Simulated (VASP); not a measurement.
Wanted: the native input for a VASP 6.6.1 run.

| Item | Value |
| --- | --- |
| Task | single point |
| Functional | PBE |
| Potentials or basis | VASP PAW PBE potentials, release 64 (Cs_sv, Br) |
| Cutoff | 500 eV |
| k mesh | 4 × 4 × 4 |
| Occupations | gaussian, width 0.01 eV |
| Spin | no spin polarisation |
| Dipole correction | no |
| Further INCAR settings | ALGO = Normal; EDIFF = 1e-06; NBANDS = 15 |

The structure of CsBr lies in POSCAR:

```
CsBr
1.0
    0.0000000000      3.6569615781      3.7118160017
    3.6569615781      0.0000000000      3.7118160017
    3.6569615781      3.6569615781      0.0000000000
Cs Br
1 1
Direct
    0.0000000000      0.0000000000      0.0000000000
    0.5000000000      0.5000000000      0.5000000000
```

This cell differs from its parent crystal: uniaxial z strain +1.5%.

The input as run:

INCAR

```
PREC = Accurate
ENCUT = 500
EDIFF = 1E-6
ISMEAR = 0
SIGMA = 0.01
LREAL = False
LASPH = True
NELM = 120
ALGO = Normal
ISIF = 2
LWAVE = False
LCHARG = True
GGA = PE
LELF = True
LVHAR = True
NBANDS = 15
GGA_COMPAT = False
```

KPOINTS

```
regular mesh
0
Gamma
  4 4 4
```

Potentials or basis: VASP PAW PBE potentials, release 64 (Cs_sv, Br).

Command:

```sh
$ cat potpaw_PBE.64/Cs_sv/POTCAR potpaw_PBE.64/Br/POTCAR > POTCAR
$ mpirun -np 1 vasp_std > vasp.out
```

Results of the run:

The pressure is 0.2 GPa and the band gap on the k mesh is 4.29 eV.

Caveat: the cell differs from its parent crystal (uniaxial z strain +1.5%); the structure was generated, so it needn't be the stable form of CsBr; spin-orbit coupling is left out, which moves the levels of the heavy elements.

It took 44 s on 1 thread of Intel Xeon 8259CL (shared host), peak memory 0.24 GiB.
